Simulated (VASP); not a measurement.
# ZrH in VASP: notebook

The runs below take ZrH through electric field gradients, with PBEsol.

Program: VASP 6.6.1. These are calculated values, not measurements. Logs are shortened: lines on timing, memory, paths and dates and some standing lists are left out, and cuts for length are marked.

### Step 1. The cell of the first run

It takes space group P4_2/mmc (No. 131, tetragonal). The conventional cell has a = 3.308 Å, b = 3.308 Å, c = 4.948 Å, α = 90.00°, β = 90.00°, γ = 90.00°. Within 2.7 Å of Zr (site symmetry mmm) lie 4 H at 2.07 Å. Within 2.7 Å of H (site symmetry -4m2) lie 4 Zr at 2.07 Å and 2 H at 2.47 Å.

### Step 2. Electric field gradients, PBEsol (equal xx and yy strain of +2 %)

File INCAR:

```
SYSTEM = ZrH
PREC     = Accurate       ! precision mode
ENCUT    = 400            ! plane-wave cutoff, eV
EDIFF    = 1E-8           ! SCF threshold, eV
ISMEAR   = -1             ! smearing method
SIGMA    = 0.02           ! smearing width, eV
LREAL    = .FALSE.        ! projectors in reciprocal space
LASPH    = .TRUE.         ! aspherical terms in the spheres
NELM     = 120            ! most SCF steps
ALGO     = Normal         ! electronic algorithm
ISIF     = 2              ! what is computed and relaxed
LWAVE    = .FALSE.        ! write WAVECAR
LCHARG   = .FALSE.        ! write CHGCAR
GGA      = PS             ! functional
LEFG     = .TRUE.       
NBANDS   = 21             ! bands
GGA_COMPAT= .FALSE.
```

File KPOINTS:

```
regular mesh
0
G
  9 9 6
  0 0 0
```

File POSCAR:

```
ZrH
1.0
    3.3076475325      0.0000000000      0.0000000000
    0.0000000000      3.3076475325      0.0000000000
    0.0000000000      0.0000000000      4.9480000000
Zr H
2 2
Direct
    0.0000000000      0.5000000000      0.0000000000
    0.5000000000      0.0000000000      0.5000000000
    0.0000000000      0.0000000000      0.7500000000
    0.0000000000      0.0000000000      0.2500000000
```

Potentials or basis: VASP PAW PBE potentials, release 64 (Zr_sv, H).

The run is started by

```bash
$ cat potpaw_PBE.64/Zr_sv/POTCAR potpaw_PBE.64/H/POTCAR > POTCAR
$ mpirun -np 1 vasp_std > vasp.out
```

OUTCAR:

```text
SYSTEM = ZrH
   PREC = Accurate
   ENCUT = 400
   EDIFF = 1E-8
   ISMEAR = -1
   LREAL = .FALSE.
   LASPH = .TRUE.
   NELM = 120
   ISIF = 2
   GGA = PS

 ion  position               nearest neighbor table
   1  0.000  0.500  0.000-   3 2.07   4 2.07   3 2.07   4 2.07   2 3.40   2 3.40   2 3.40   2 3.40
                             2 3.40   2 3.40   2 3.40   2 3.40
   2  0.500  0.000  0.500-   3 2.07   4 2.07   3 2.07   4 2.07   1 3.40   1 3.40   1 3.40   1 3.40
                             1 3.40   1 3.40   1 3.40   1 3.40
   3  0.000  0.000  0.750-   1 2.07   2 2.07   1 2.07   2 2.07
   4  0.000  0.000  0.250-   1 2.07   2 2.07   1 2.07   2 2.07

  LATTYP: Found a simple tetragonal cell.
 ALAT       =     3.3076475325
 C/A-ratio  =     1.4959272266

  Lattice vectors:

 A1 = (   3.3076475325,   0.0000000000,   0.0000000000)
 A2 = (   0.0000000000,   3.3076475325,   0.0000000000)
 A3 = (   0.0000000000,   0.0000000000,   4.9480000000)

Analysis of symmetry for initial positions (statically):
=====================================================================
 Subroutine PRICEL returns:
 Original cell was already a primitive cell.

 Routine SETGRP: Setting up the symmetry group for a
 simple tetragonal supercell.

 Subroutine GETGRP returns: Found 16 space group operations
 (whereof  8 operations were pure point group operations)
 out of a pool of 16 trial point group operations.

The static configuration has the point symmetry D_2h.
 The point group associated with its full space group is D_4h.

Analysis of symmetry for dynamics (positions and initial velocities):
=====================================================================
 Subroutine PRICEL returns:
 Original cell was already a primitive cell.

 Routine SETGRP: Setting up the symmetry group for a
 simple tetragonal supercell.

 Subroutine GETGRP returns: Found 16 space group operations
 (whereof  8 operations were pure point group operations)
 out of a pool of 16 trial point group operations.

The dynamic configuration has the point symmetry D_2h.
 The point group associated with its full space group is D_4h.

 Subroutine INISYM returns: Found 16 space group operations
 (whereof  8 operations are pure point group operations),
 and found     1 'primitive' translations

----------------------------------------------------------------------------------------

                                     Primitive cell

  volume of cell :      54.1338

  direct lattice vectors                    reciprocal lattice vectors
     3.307647532  0.000000000  0.000000000     0.302329674  0.000000000  0.000000000
     0.000000000  3.307647532  0.000000000     0.000000000  0.302329674  0.000000000
     0.000000000  0.000000000  4.948000000     0.000000000  0.000000000  0.202101859

  length of vectors
     3.307647532  3.307647532  4.948000000     0.302329674  0.302329674  0.202101859

  position of ions in fractional coordinates (direct lattice)
     0.000000000  0.500000000  0.000000000
     0.500000000  0.000000000  0.500000000
     0.000000000  0.000000000  0.750000000
     0.000000000  0.000000000  0.250000000

  ion indices of the primitive-cell ions
   primitive index   ion index
                 1           1
                 2           2
                 3           3
                 4           4

----------------------------------------------------------------------------------------

 KPOINTS: regular mesh

Automatic generation of k-mesh.
 Grid dimensions read from file:
 generate k-points for:    9    9    6

 Generating k-lattice:

  Cartesian coordinates                     Fractional coordinates (reciprocal lattice)
     0.033592186  0.000000000  0.000000000     0.111111111  0.000000000  0.000000000
[... 45 lines left out ...]
   dimension x,y,z NGXF=    48 NGYF=   48 NGZF=   64
   ions per type =               2   2
   NGX,Y,Z   is equivalent  to a cutoff of  12.06, 12.06, 10.75 a.u.
   NGXF,Y,Z  is equivalent  to a cutoff of  24.13, 24.13, 21.50 a.u.
 SYSTEM =  ZrH
   PREC   = accura    normal or accurate (medium, high low for compatibility)
   ISTART =      0    job   : 0-new  1-cont  2-samecut
   ICHARG =      2    charge: 1-file 2-atom 10-const
   ISPIN  =      1    spin polarized calculation?
   LNONCOLLINEAR =      F non collinear calculations
   LSORBIT =      F    spin-orbit coupling
   LASPH  =      T    aspherical Exc in radial PAW
   ENCUT  =  400.0 eV  29.40 Ry    5.42 a.u.   5.39  5.39  8.07*2*pi/ulx,y,z
   NELM   =    120;   NELMIN=  2; NELMDL= -5     # of ELM steps
   EDIFF  = 0.1E-07   stopping-criterion for ELM
   LREAL  =      F    real-space projection
   EDIFFG = 0.1E-06   stopping-criterion for IOM
   NSW    =      0    number of steps for IOM
   IBRION =     -1    ionic relax: 0-MD 1-quasi-New 2-CG
   NFREE  =      0    steps in history (QN), initial steepest desc. (CG)
   ISIF   =      2    stress and relaxation
   ISYM   =      2    0-nonsym 1-usesym 2-fastsym
   POTIM  = 0.5000    time-step for ionic-motion
   TEBEG  =    0.0;   TEEND  =   0.0 temperature during run
   PSTRESS=    0.0 pullay stress
   NELECT =      26.0000    total number of electrons
   NUPDOWN=      -1.0000    fix difference up-down
   EMIN   =  10.00;   EMAX   =-10.00  energy-range for DOS
   EFERMI =   0.00;   METHOD = LEGACY
   ISMEAR =    -1;   SIGMA  =   0.02  broadening in eV -4-tet -1-fermi 0-gaus
   EFERMI_NEDOS =   21; number of points for ismear=-14 and -15
   IALGO  =     38    algorithm
   IMIX   =      4    mixing-type and parameters
     AMIX     =   0.40;   BMIX     =  1.00
     AMIX_MAG =   1.60;   BMIX_MAG =  1.00
  volume/ion in A,a.u.               =      13.53        91.33
  Fermi-wavevector in a.u.,A,eV,Ry     =   1.282065  2.422751 22.363754  1.643690
  Thomas-Fermi vector in A             =   2.414398
   LORBIT       =      0    0 simple, 1 ext, 2 COOP (PROOUT), +10 PAW based schemes
   GGA     = PS    functional components
   LHFCALC =     F    Hartree Fock is set to
   AEXX    =    0.0000 exact exchange contribution
   IVDW    =     0    specifies the selected vdW correction
   LEPSILON=     F    determine dielectric tensor
   LRPA    =     F    only Hartree local field effects (RPA)
 non-spin polarized calculation
  energy-cutoff  :      400.00
  volume of cell :       54.13
 maximum number of plane-waves:      1001
 NGX is ok and might be reduce to    24

 number of electron      25.9999996 magnetization

 Free energy of the ion-electron system (eV)
  ---------------------------------------------------
  ext. energy  EPLUGINS =         0.00000000
  ---------------------------------------------------
  free energy    TOTEN  =       -26.56736469 eV

  energy without entropy =      -26.56460823  energy(sigma->0) =      -26.56598646

 E-fermi :   7.7270     XC(G=0): -10.9859

 val. band max:        7.7226368212   @ k =   0.2222   0.0000   0.1667
 cond. band min:       7.7697652778   @ k =   0.2222   0.0000   0.5000
 fundamental gap:      0.0471284566
 Fermi energy:         7.7269851724

 k-point     1 :       0.0000    0.0000    0.0000
  band No.  band energies     occupation
      1     -41.2113      2.00000
      2     -41.1167      2.00000
      3     -19.5448      2.00000
      4     -19.1434      2.00000
      5     -19.1434      2.00000
      6     -18.9266      2.00000
[... 565 lines left out ...]
     20      12.9773      0.00000
     21      14.7191      0.00000

 [... further k-points ...]

------------------------ aborting loop because EDIFF is reached ----------------------------------------

  FORCE on cell =-STRESS in cart. coord.  units (eV):
  Direction    XX          YY          ZZ          XY          YZ          ZX
  --------------------------------------------------------------------------------------
  -------------------------------------------------------------------------------------
  Total       -2.5517296     -2.5517296     -1.9065581     -0.0000000      0.0000000      0.0000000
  in kB      -75.5226292    -75.5226292    -56.4277186     -0.0000000      0.0000000      0.0000000
  external PRESSURE =     -69.1576590 kB  Pullay stress =       0.0000000 kB

 VOLUME and BASIS-vectors are now :
 -----------------------------------------------------------------------------
  energy-cutoff  :      400.00
  volume of cell :       54.13
      direct lattice vectors                 reciprocal lattice vectors
     3.307647532  0.000000000  0.000000000     0.302329674  0.000000000  0.000000000
     0.000000000  3.307647532  0.000000000     0.000000000  0.302329674  0.000000000
     0.000000000  0.000000000  4.948000000     0.000000000  0.000000000  0.202101859

 POSITION                                       TOTAL-FORCE (eV/Angst)
 -----------------------------------------------------------------------------------
      0.00000      1.65382      0.00000         0.000000     -0.000000     -0.000000
      1.65382      0.00000      2.47400         0.000000     -0.000000     -0.000000
      0.00000      0.00000      3.71100         0.000000     -0.000000      0.000000
      0.00000      0.00000      1.23700         0.000000      0.000000      0.000000
 -----------------------------------------------------------------------------------
    total drift:                                0.000000      0.000000     -0.000000

  FREE ENERGIE OF THE ION-ELECTRON SYSTEM (eV)
  ---------------------------------------------------
  free  energy   TOTEN  =       -26.5673646912 eV

  energy  without entropy=      -26.5646082317  energy(sigma->0) =      -26.56598646

 Electric field gradients (V/A^2)
---------------------------------------------------------------------
 ion       V_xx      V_yy      V_zz      V_xy      V_xz      V_yz
---------------------------------------------------------------------
   1      67.671   -35.622   -32.050     0.000    -0.000     0.000
   2     -35.622    67.671   -32.050     0.000     0.000    -0.000
   3      -0.305    -0.305     0.609    -0.000    -0.000    -0.000
   4      -0.305    -0.305     0.609    -0.000     0.000    -0.000
---------------------------------------------------------------------

 Electric field gradients after diagonalization (V/A^2)
 (convention: |V_zz| > |V_xx| > |V_yy|)
----------------------------------------------------------------------
 ion       V_xx      V_yy      V_zz     asymmetry (V_yy - V_xx)/ V_zz
----------------------------------------------------------------------
   1     -35.622   -32.050    67.671       0.053
   2     -35.622   -32.050    67.671       0.053
   3      -0.305    -0.305     0.609       0.000
   4      -0.305    -0.305     0.609       0.000
----------------------------------------------------------------------

           NMR quadrupolar parameters

 Cq : quadrupolar parameter    Cq=e*Q*V_zz/h
 eta: asymmetry parameters     (V_yy - V_xx)/ V_zz
 Q  : nuclear electric quadrupole moment in mb (millibarn)
----------------------------------------------------------------------
 ion       Cq(MHz)       eta       Q (mb)
----------------------------------------------------------------------
   1       0.164       0.053       1.000
   2       0.164       0.053       1.000
   3       0.001       0.000       1.000
   4       0.001       0.000       1.000
----------------------------------------------------------------------
```

It took 33 s on 1 thread of Intel Xeon 8259CL, shared host; peak memory 0.17 GiB.

What came out:

| Item | Value |
| --- | --- |
| Free energy | -26.5674 eV |
| Pressure | -6.9 GPa |
| Band gap on the k mesh | zero (bands 13 and 14 overlap by 1.02 eV) |
| Largest electric field gradient by atom | Zr +67.7; H +0.6 V/Å² |

Stress tensor (GPa, compression positive):
```
-7.55  0.00  0.00
 0.00 -7.55  0.00
 0.00  0.00 -5.64
```

Electric field gradients, principal values (V/Å²):
| atom | least | middle | greatest (by size) |
| --- | --- | --- | --- |
| 1 Zr | -32.050 | -35.622 | 67.671 |
| 2 Zr | -32.050 | -35.622 | 67.671 |
| 3 H | -0.305 | -0.305 | 0.609 |
| 4 H | -0.305 | -0.305 | 0.609 |

Caveat: the cell differs from its parent crystal (equal xx and yy strain of +2 %); the cell stands under tension; without QUAD_EFG the Cq values of the log hold for a quadrupole moment of 1 mb, not for the nuclei; the PAW data sets were made with another functional, which shifts forces and pressure a little.

### Step 3. Electric field gradients, PBEsol (equal xy, yz and zx shear strains of +1 %)

File INCAR:

```
SYSTEM = ZrH
PREC = Accurate
ENCUT = 400
EDIFF = 1E-8
ISMEAR = -1
SIGMA = 0.02
LREAL = .False.
LASPH = .True.
NELM = 120
ALGO = Normal
ISIF = 2
LWAVE = .False.
LCHARG = .False.
GGA = PS
LEFG = .True.
NBANDS = 21
GGA_COMPAT = .False.
```

File KPOINTS:

```
regular mesh
0
Gamma
  9 9 6
  0 0 0
```

File POSCAR:

```
ZrH
1.0
    3.2427916985      0.0162139585      0.0162139585
    0.0162139585      3.2427916985      0.0162139585
    0.0247400000      0.0247400000      4.9480000000
Zr H
2 2
Direct
    0.0000000000      0.5000000000      0.0000000000
    0.5000000000      0.0000000000      0.5000000000
    0.0000000000      0.0000000000      0.7500000000
    0.0000000000      0.0000000000      0.2500000000
```

Potentials or basis: VASP PAW PBE potentials, release 64 (Zr_sv, H).

The run is started by

```bash
$ cat potpaw_PBE.64/Zr_sv/POTCAR potpaw_PBE.64/H/POTCAR > POTCAR
$ mpirun -np 1 vasp_std > vasp.out
```

OUTCAR:

```text
SYSTEM = ZrH
   PREC = Accurate
   ENCUT = 400
   EDIFF = 1E-8
   ISMEAR = -1
   LREAL = .False.
   LASPH = .True.
   NELM = 120
   ISIF = 2
   GGA = PS

 ion  position               nearest neighbor table
   1  0.000  0.500  0.000-   3 2.03   4 2.03   3 2.05   4 2.05   2 3.36   2 3.36   2 3.37   2 3.37
                             2 3.37   2 3.37   2 3.40   2 3.40
   2  0.500  0.000  0.500-   4 2.03   3 2.03   3 2.05   4 2.05   1 3.36   1 3.36   1 3.37   1 3.37
                             1 3.37   1 3.37   1 3.40   1 3.40
   3  0.000  0.000  0.750-   2 2.03   1 2.03   1 2.05   2 2.05
   4  0.000  0.000  0.250-   1 2.03   2 2.03   1 2.05   2 2.05

  LATTYP: Found a base centered monoclinic cell.
 ALAT       =     4.6090440782
 B/A-ratio  =     0.9900252466
 C/A-ratio  =     1.0735683180
 COS(beta)  =    -0.0141062544

  Lattice vectors:

 A1 = (  -3.2427916985,  -0.0162139585,  -0.0162139585)
 A2 = (  -0.0162139585,  -3.2427916985,  -0.0162139585)
 A3 = (   0.0247400000,   0.0247400000,   4.9480000000)

Analysis of symmetry for initial positions (statically):
=====================================================================
 Subroutine PRICEL returns:
[... 785 lines left out ...]
      0.01856      0.01856      3.71100        -0.055699      0.055699     -0.000000
      0.00619      0.00619      1.23700         0.055699     -0.055699      0.000000
 -----------------------------------------------------------------------------------
    total drift:                                0.000000      0.000000     -0.000000

  FREE ENERGIE OF THE ION-ELECTRON SYSTEM (eV)
  ---------------------------------------------------
  free  energy   TOTEN  =       -26.6304457415 eV

  energy  without entropy=      -26.6274719375  energy(sigma->0) =      -26.62895884

 Electric field gradients (V/A^2)
---------------------------------------------------------------------
 ion       V_xx      V_yy      V_zz      V_xy      V_xz      V_yz
---------------------------------------------------------------------
   1      78.587   -43.210   -35.377    -0.301     1.992     5.447
   2     -43.210    78.587   -35.377    -0.301     5.447     1.992
   3      -0.409    -0.409     0.817     0.107    -0.247    -0.247
   4      -0.409    -0.409     0.817     0.107    -0.247    -0.247
---------------------------------------------------------------------

 Electric field gradients after diagonalization (V/A^2)
 (convention: |V_zz| > |V_xx| > |V_yy|)
----------------------------------------------------------------------
 ion       V_xx      V_yy      V_zz     asymmetry (V_yy - V_xx)/ V_zz
----------------------------------------------------------------------
   1     -46.013   -32.609    78.622       0.170
   2     -46.013   -32.609    78.622       0.170
   3      -0.516    -0.402     0.918       0.125
   4      -0.516    -0.402     0.918       0.125
----------------------------------------------------------------------

           NMR quadrupolar parameters

 Cq : quadrupolar parameter    Cq=e*Q*V_zz/h
 eta: asymmetry parameters     (V_yy - V_xx)/ V_zz
 Q  : nuclear electric quadrupole moment in mb (millibarn)
----------------------------------------------------------------------
 ion       Cq(MHz)       eta       Q (mb)
----------------------------------------------------------------------
   1       0.190       0.170       1.000
   2       0.190       0.170       1.000
   3       0.002       0.125       1.000
   4       0.002       0.125       1.000
----------------------------------------------------------------------
```

OSZICAR:

```text
N       E                     dE             d eps       ncg     rms          rms(c)
DAV:   1     0.179301211269E+03    0.17930E+03   -0.12204E+04  5928   0.100E+03
DAV:   2    -0.137681153193E+02   -0.19307E+03   -0.18868E+03  6818   0.319E+02
DAV:   3    -0.284228522583E+02   -0.14655E+02   -0.14558E+02 11021   0.609E+01
DAV:   4    -0.287083816284E+02   -0.28553E+00   -0.28519E+00  7216   0.925E+00
DAV:   5    -0.287138763960E+02   -0.54948E-02   -0.54943E-02  8869   0.970E-01    0.201E+01
DAV:   6    -0.269398048203E+02    0.17741E+01   -0.25364E+00  6836   0.103E+01    0.767E+00
DAV:   7    -0.266211862521E+02    0.31862E+00   -0.13798E+00  8142   0.650E+00    0.115E+00
DAV:   8    -0.266302399061E+02   -0.90537E-02   -0.13450E-01  7855   0.202E+00    0.591E-01
DAV:   9    -0.266307093950E+02   -0.46949E-03   -0.62083E-03  7952   0.593E-01    0.104E-01
DAV:  10    -0.266304528985E+02    0.25650E-03   -0.30639E-04  7016   0.958E-02    0.514E-02
DAV:  11    -0.266304466215E+02    0.62770E-05   -0.40103E-05  7361   0.499E-02    0.518E-03
DAV:  12    -0.266304463381E+02    0.28340E-06   -0.31448E-06  8994   0.958E-03    0.245E-03
DAV:  13    -0.266304458641E+02    0.47404E-06   -0.16295E-07  7782   0.229E-03    0.215E-03
DAV:  14    -0.266304457428E+02    0.12126E-06   -0.32704E-08  5690   0.166E-03    0.255E-04
DAV:  15    -0.266304457415E+02    0.13356E-08   -0.28255E-09  4170   0.463E-04
   1 F= -.26630446E+02 E0= -.26628959E+02  d E =-.297380E-02
```

It took 79 s on 1 thread of Intel Xeon 8259CL, shared host; peak memory 0.21 GiB.

Results:

```yaml
Free_energy: -26.6304 eV
Pressure: -2.9 GPa
Largest_force: 0.079 eV/Å
Band_gap_on_the_k_mesh: zero (bands 13 and 14 overlap by 1.03 eV)
Largest_electric_field_gradient_by_atom: Zr +78.6; H +0.9 V/Å²
```

Forces on the atoms (eV/Å):
```
Zr   0.000  0.000  0.000
Zr   0.000  0.000  0.000
H   -0.056  0.056  0.000
H    0.056 -0.056  0.000
```

Electric field gradients, principal values (V/Å²):
```tsv
atom	least	middle	greatest (by size)
1 Zr	-32.609	-46.013	78.622
2 Zr	-32.609	-46.013	78.622
3 H	-0.402	-0.516	0.918
4 H	-0.402	-0.516	0.918
```

Caveat: the cell differs from its parent crystal (equal xy, yz and zx shear strains of +1 %); without QUAD_EFG the Cq values of the log hold for a quadrupole moment of 1 mb, not for the nuclei; the PAW data sets were made with another functional, which shifts forces and pressure a little.

The gap in the log of VASP goes by the Fermi energy; the results here count the filled bands.